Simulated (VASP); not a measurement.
# TaTeSe in VASP: further runs

The runs below take TaTeSe through single point, with PBE+D3(BJ).

All numbers are computed with VASP 6.6.1; they aren't measurements. Logs are shortened: lines on timing, memory, paths and dates and some standing lists are left out, and cuts for length are marked.

### Step 1. The cell of the first run

The cell holds a slab with vacuum, 3 atoms: a = 3.691 Å, b = 3.691 Å, c = 32.000 Å, α = 90.00°, β = 90.00°, γ = 120.00°.

### Step 2. Single point, PBE+D3(BJ)

Input file INCAR:

```
SYSTEM = TaTeSe
  PREC = Accurate
  ENCUT = 400
  EDIFF = 1E-6
  ISMEAR = 0
  SIGMA = 0.1
  LREAL = .FALSE.
  LASPH = .TRUE.
  NELM = 120
  ALGO = Normal
  ISIF = 2
  LWAVE = .FALSE.
  LCHARG = .TRUE.
  LDIPOL = .TRUE.
  IDIPOL = 3
  DIPOL = 0.5 0.5 0.500
  GGA = PE
  IVDW = 12
  LELF = .TRUE.
  LVHAR = .TRUE.
  LVACPOTAV = .TRUE.
  NBANDS = 18
  GGA_COMPAT = .FALSE.
  NELMDL = -8
```

Input file KPOINTS:

```
Automatic mesh
0
G
  15 15 1
  0 0 0
```

Input file POSCAR:

```
TaTeSe
1.0
    3.6910000000      0.0000000000      0.0000000000
   -1.8455000000      3.1964997654      0.0000000000
    0.0000000000      0.0000000000     32.0000000000
Ta Se Te
1 1 1
Direct
    0.0000000000      0.0000000000      0.5029985269
    0.3333333333      0.6666666667      0.5512154590
    0.6666666667      0.3333333333      0.4456217090
```

Potentials or basis: VASP PAW PBE potentials, release 64 (Ta_pv, Se, Te).

Started as:

```sh
cat potpaw_PBE.64/Ta_pv/POTCAR potpaw_PBE.64/Se/POTCAR potpaw_PBE.64/Te/POTCAR > POTCAR
mpirun -np 1 vasp_std > vasp.out
```

OUTCAR:

```text
SYSTEM = TaTeSe
   PREC = Accurate
   ENCUT = 400
   EDIFF = 1E-6
   ISMEAR = 0
   LREAL = .FALSE.
   LASPH = .TRUE.
   NELM = 120
   ISIF = 2
   GGA = PE
   IVDW = 12
   NELMDL = -8
 IVDW          = 12

 ion  position               nearest neighbor table
   1  0.000  0.000  0.503-   2 2.63   2 2.63   2 2.63   3 2.81   3 2.81   3 2.81
   2  0.333  0.667  0.551-   1 2.63   1 2.63   1 2.63
   3  0.667  0.333  0.446-   1 2.81   1 2.81   1 2.81

  LATTYP: Found a hexagonal cell.
 ALAT       =     3.6910000000
 C/A-ratio  =     8.6697371986

  Lattice vectors:

 A1 = (   3.6910000000,   0.0000000000,   0.0000000000)
 A2 = (  -1.8455000000,   3.1964997654,   0.0000000000)
 A3 = (   0.0000000000,   0.0000000000,  32.0000000000)

Analysis of symmetry for initial positions (statically):
=====================================================================
 Subroutine PRICEL returns:
 Original cell was already a primitive cell.

 Routine SETGRP: Setting up the symmetry group for a
 hexagonal supercell.

 Subroutine GETGRP returns: Found  6 space group operations
 (whereof  6 operations were pure point group operations)
 out of a pool of 24 trial point group operations.

The static configuration has the point symmetry C_3v.

Analysis of symmetry for dynamics (positions and initial velocities):
=====================================================================
 Subroutine PRICEL returns:
 Original cell was already a primitive cell.

 Routine SETGRP: Setting up the symmetry group for a
 hexagonal supercell.

 Subroutine GETGRP returns: Found  6 space group operations
 (whereof  6 operations were pure point group operations)
 out of a pool of 24 trial point group operations.

The dynamic configuration has the point symmetry C_3v.

 Subroutine INISYM returns: Found  6 space group operations
 (whereof  6 operations are pure point group operations),
 and found     1 'primitive' translations

----------------------------------------------------------------------------------------

                                     Primitive cell

  volume of cell :     377.5450

  direct lattice vectors                    reciprocal lattice vectors
     3.691000000  0.000000000  0.000000000     0.270929287  0.156421097  0.000000000
    -1.845500000  3.196499765  0.000000000     0.000000000  0.312842194  0.000000000
     0.000000000  0.000000000 32.000000000     0.000000000  0.000000000  0.031250000

  length of vectors
     3.691000000  3.691000000 32.000000000     0.312842194  0.312842194  0.031250000

  position of ions in fractional coordinates (direct lattice)
     0.000000000  0.000000000  0.502998527
     0.333333333  0.666666667  0.551215459
     0.666666667  0.333333333  0.445621709

  ion indices of the primitive-cell ions
   primitive index   ion index
                 1           1
                 2           2
                 3           3

----------------------------------------------------------------------------------------

 KPOINTS: Automatic mesh

Automatic generation of k-mesh.
 Grid dimensions read from file:
 generate k-points for:   15   15    1

 Generating k-lattice:

  Cartesian coordinates                     Fractional coordinates (reciprocal lattice)
     0.018061952  0.010428073  0.000000000     0.066666667  0.000000000  0.000000000
     0.000000000  0.020856146  0.000000000     0.000000000  0.066666667  0.000000000
     0.000000000  0.000000000  0.031250000     0.000000000  0.000000000  1.000000000

  Length of vectors
     0.020856146  0.020856146  0.031250000

  Shift w.r.t. Gamma in fractional coordinates (k-lattice)
     0.000000000  0.000000000  0.000000000

 Subroutine IBZKPT returns following result:
 ===========================================

 Found     27 irreducible k-points:

 Following reciprocal coordinates:
            Coordinates               Weight
  0.000000  0.000000  0.000000      1.000000
  0.066667  0.000000  0.000000      6.000000
  0.133333  0.000000  0.000000      6.000000
  0.200000  0.000000  0.000000      6.000000
  0.266667  0.000000  0.000000      6.000000
  0.333333 -0.000000  0.000000      6.000000
[... 16 lines left out ...]
  0.333333  0.200000  0.000000     12.000000
  0.400000  0.200000  0.000000      6.000000
 [... further k-points ...]
   k-points           NKPTS =     27   k-points in BZ     NKDIM =     27   number of bands    NBANDS=     18
   number of dos      NEDOS =    301   number of ions     NIONS =      3
   total plane-waves  NPLWV = 120960
   dimension x,y,z NGX =    24 NGY =   24 NGZ =  210
   dimension x,y,z NGXF=    48 NGYF=   48 NGZF=  420
   ions per type =               1   1   1
   NGX,Y,Z   is equivalent  to a cutoff of  10.81, 10.81, 10.91 a.u.
   NGXF,Y,Z  is equivalent  to a cutoff of  21.62, 21.62, 21.82 a.u.
 SYSTEM =  TaTeSe
   PREC   = accura    normal or accurate (medium, high low for compatibility)
   ISTART =      0    job   : 0-new  1-cont  2-samecut
   ICHARG =      2    charge: 1-file 2-atom 10-const
   ISPIN  =      1    spin polarized calculation?
   LNONCOLLINEAR =      F non collinear calculations
   LSORBIT =      F    spin-orbit coupling
   LASPH  =      T    aspherical Exc in radial PAW
   ENCUT  =  400.0 eV  29.40 Ry    5.42 a.u.   6.02  6.02 52.18*2*pi/ulx,y,z
   NELM   =    120;   NELMIN=  2; NELMDL= -8     # of ELM steps
   EDIFF  = 0.1E-05   stopping-criterion for ELM
   LREAL  =      F    real-space projection
   EDIFFG = 0.1E-04   stopping-criterion for IOM
   NSW    =      0    number of steps for IOM
   IBRION =     -1    ionic relax: 0-MD 1-quasi-New 2-CG
   NFREE  =      0    steps in history (QN), initial steepest desc. (CG)
   ISIF   =      2    stress and relaxation
   ISYM   =      2    0-nonsym 1-usesym 2-fastsym
   POTIM  = 0.5000    time-step for ionic-motion
   TEBEG  =    0.0;   TEEND  =   0.0 temperature during run
   PSTRESS=    0.0 pullay stress
   NELECT =      23.0000    total number of electrons
   NUPDOWN=      -1.0000    fix difference up-down
   EMIN   =  10.00;   EMAX   =-10.00  energy-range for DOS
   EFERMI =   0.00;   METHOD = LEGACY
   ISMEAR =     0;   SIGMA  =   0.10  broadening in eV -4-tet -1-fermi 0-gaus
   EFERMI_NEDOS =   21; number of points for ismear=-14 and -15
   IALGO  =     38    algorithm
   IMIX   =      4    mixing-type and parameters
     AMIX     =   0.40;   BMIX     =  1.00
     AMIX_MAG =   1.60;   BMIX_MAG =  1.00
  volume/ion in A,a.u.               =     125.85       849.27
  Fermi-wavevector in a.u.,A,eV,Ry     =   0.644161  1.217288  5.645651  0.414944
  Thomas-Fermi vector in A             =   1.711399
   LORBIT       =      0    0 simple, 1 ext, 2 COOP (PROOUT), +10 PAW based schemes
   GGA     = PE    functional components
   LHFCALC =     F    Hartree Fock is set to
   AEXX    =    0.0000 exact exchange contribution
   IVDW    =    12    specifies the selected vdW correction
   LEPSILON=     F    determine dielectric tensor
   LRPA    =     F    only Hartree local field effects (RPA)
 non-spin polarized calculation
 Gauss-broadening in eV      SIGMA  =   0.10
  energy-cutoff  :      400.00
  volume of cell :      377.54
 maximum number of plane-waves:      6934
   NGX = 13   NGY = 13   NGZ =105

 number of electron      22.9999997 magnetization

 dipolmoment           0.000000      0.000000      0.026123 electrons x Angstroem

 Free energy of the ion-electron system (eV)
  ---------------------------------------------------
  ext. energy  EPLUGINS =         0.00000000
  ---------------------------------------------------
  free energy    TOTEN  =       -20.02791562 eV

  energy without entropy =      -20.01113011  energy(sigma->0) =      -20.01952286

 E-fermi :  -2.4799     XC(G=0):  -2.3895

 val. band max:       -2.4876408939   @ k =   0.0000   0.0000   0.0000
 cond. band min:      -2.4778295347   @ k =   0.3333   0.1333   0.0000
 fundamental gap:      0.0098113592
 Fermi energy:        -2.4798721195

 k-point     1 :       0.0000    0.0000    0.0000
  band No.  band energies     occupation
      1     -37.9060      2.00000
      2     -37.9060      2.00000
      3     -37.8121      2.00000
      4     -16.4212      2.00000
      5     -14.6801      2.00000
      6      -7.9945      2.00000
[... 10 lines left out ...]
     17       1.3179      0.00000
     18       1.6787      0.00000

 k-point     2 :       0.0667    0.0000    0.0000
  band No.  band energies     occupation
      1     -37.9103      2.00000
      2     -37.9070      2.00000
      3     -37.8113      2.00000
      4     -16.3812      2.00000
      5     -14.6490      2.00000
      6      -7.9312      2.00000
[... 10 lines left out ...]
     17       1.2564      0.00000
     18       1.8192      0.00000

 k-point     3 :       0.1333    0.0000    0.0000
  band No.  band energies     occupation
      1     -37.9223      2.00000
      2     -37.9098      2.00000
      3     -37.8088      2.00000
      4     -16.2678      2.00000
      5     -14.5557      2.00000
      6      -7.7491      2.00000
[... 10 lines left out ...]
     17       1.4262      0.00000
     18       2.0962      0.00000

 k-point     4 :       0.2000    0.0000    0.0000
  band No.  band energies     occupation
      1     -37.9399      2.00000
      2     -37.9140      2.00000
      3     -37.8053      2.00000
      4     -16.0997      2.00000
      5     -14.4000      2.00000
      6      -7.4832      2.00000
[... 375 lines left out ...]
      4     -15.5519      2.00000
      5     -13.6364      2.00000
      6      -7.5920      2.00000
[... 10 lines left out ...]
     17       2.7052      0.00000
     18       3.4570      0.00000

 k-point    23 :       0.3333    0.2000    0.0000
  band No.  band energies     occupation
      1     -37.9896      2.00000
      2     -37.9477      2.00000
      3     -37.7914      2.00000
      4     -15.4653      2.00000
      5     -13.4485      2.00000
      6      -7.9126      2.00000
[... 10 lines left out ...]
     17       2.4842      0.00000
     18       3.4030      0.00000

 k-point    24 :       0.4000    0.2000    0.0000
  band No.  band energies     occupation
      1     -37.9915      2.00000
      2     -37.9500      2.00000
      3     -37.7907      2.00000
      4     -15.4351      2.00000
      5     -13.3751      2.00000
      6      -8.0386      2.00000
[... 10 lines left out ...]
     17       2.4988      0.00000
     18       3.3063      0.00000

 [... further k-points ...]

------------------------ aborting loop because EDIFF is reached ----------------------------------------

 Edisp (eV)   -0.95609

 E8    (eV) :    -0.4735

  FORCE on cell =-STRESS in cart. coord.  units (eV):
  Direction    XX          YY          ZZ          XY          YZ          ZX
  --------------------------------------------------------------------------------------
  -------------------------------------------------------------------------------------
  Total      -2.24195    -2.24195    -0.03749    -0.00000    -0.00000     0.00000
  in kB      -9.51409    -9.51409    -0.15909    -0.00000    -0.00000     0.00000
  external pressure =       -6.40 kB  Pullay stress =        0.00 kB

 VOLUME and BASIS-vectors are now :
 -----------------------------------------------------------------------------
  energy-cutoff  :      400.00
  volume of cell :      377.54
      direct lattice vectors                 reciprocal lattice vectors
     3.691000000  0.000000000  0.000000000     0.270929287  0.156421097  0.000000000
    -1.845500000  3.196499765  0.000000000     0.000000000  0.312842194  0.000000000
     0.000000000  0.000000000 32.000000000     0.000000000  0.000000000  0.031250000

 POSITION                                       TOTAL-FORCE (eV/Angst)
 -----------------------------------------------------------------------------------
      0.00000      0.00000     16.09595         0.000000     -0.000000      0.204435
     -0.00000      2.13100     17.63889        -0.000000      0.000000     -0.115660
      1.84550      1.06550     14.25989         0.000000      0.000000     -0.088775
 -----------------------------------------------------------------------------------
    total drift:                                0.000000     -0.000000     -0.000667

  FREE ENERGIE OF THE ION-ELECTRON SYSTEM (eV)
  ---------------------------------------------------
  free  energy   TOTEN  =       -20.9840083038 eV

  energy  without entropy=      -20.9672227965  energy(sigma->0) =      -20.97561555

 vacuum level on the upper side and lower side of the slab         2.218         1.817
```

It took 2.7 min on 1 thread of Intel Xeon 8481C, shared host; peak memory 0.43 GiB.

Results:

| Quantity | Value |
| --- | --- |
| Free energy | -20.9840 eV |
| Largest force | 0.204 eV/Å |
| Band gap on the k mesh | zero (an odd number of electrons rules out a gap without spin polarisation) |
| Dispersion energy per atom | -0.319 eV |

Forces in eV/Å, atoms in the order of the input:
```
Ta   0.000  0.000  0.204
Se   0.000  0.000 -0.116
Te   0.000  0.000 -0.089
```

Caveat: spin-orbit coupling is left out, which moves the levels of the heavy elements; an odd number of electrons without spin polarisation forces a metal; a magnetic or distorted state may lie lower.

### Step 3. Single point, PBE+D3(BJ)

This run uses another cell than the first one.

Input file INCAR:

```
ALGO = Normal
DIPOL = 0.5 0.5 0.500
EDIFF = 1E-6
ENCUT = 400
GGA = PE
GGA_COMPAT = False
IDIPOL = 3
ISIF = 2
ISMEAR = 0
IVDW = 12
LASPH = True
LCHARG = True
LDIPOL = True
LELF = True
LREAL = False
LVACPOTAV = True
LVHAR = True
LWAVE = False
NBANDS = 18
NELM = 120
NELMDL = -8
PREC = Accurate
SIGMA = 0.1
```

Input file KPOINTS:

```
k-points
0
Gamma
  15 15 1
```

Input file POSCAR:

```
TaTeSe
1.0
    3.4550000000      0.0000000000      0.0000000000
   -1.7275000000      2.9921177701      0.0000000000
    0.0000000000      0.0000000000     32.0000000000
Ta Se Te
1 1 1
Direct
    0.0000000000      0.0000000000      0.5029158467
    0.3333333333      0.6666666667      0.5502623340
    0.6666666667      0.3333333333      0.4465748340
```

Potentials or basis: VASP PAW PBE potentials, release 64 (Ta_pv, Se, Te).

Started as:

```sh
cat potpaw_PBE.64/Ta_pv/POTCAR potpaw_PBE.64/Se/POTCAR potpaw_PBE.64/Te/POTCAR > POTCAR
mpirun -np 1 vasp_std > vasp.out
```

It took 3.6 min on 1 thread of Intel Xeon 8481C, shared host; peak memory 0.44 GiB.

Results (log left out):

```yaml
Free_energy: -20.7634 eV
Largest_force: 2.097 eV/Å
Band_gap_on_the_k_mesh: zero (an odd number of electrons rules out a gap without spin polarisation)
Dispersion_energy_per_atom: -0.367 eV
```

Forces on the atoms (eV/Å):
```
Ta   0.000  0.000  0.161
Se   0.000  0.000  1.937
Te   0.000  0.000 -2.097
```

Levels at points of the mesh, in eV from the Fermi level:
```csv
k point,band 7,band 8,band 9,band 10,band 11,band 12,band 13,band 14,band 15,band 16
"(0.00, 0.00, 0.00)",-3.20,-3.20,-2.68,0.09,0.11,0.11,0.83,0.83,3.55,4.16
```

Caveat: spin-orbit coupling is left out, which moves the levels of the heavy elements; an odd number of electrons without spin polarisation forces a metal; a magnetic or distorted state may lie lower.

The gap in the log of VASP goes by the Fermi energy; the results here count the filled bands.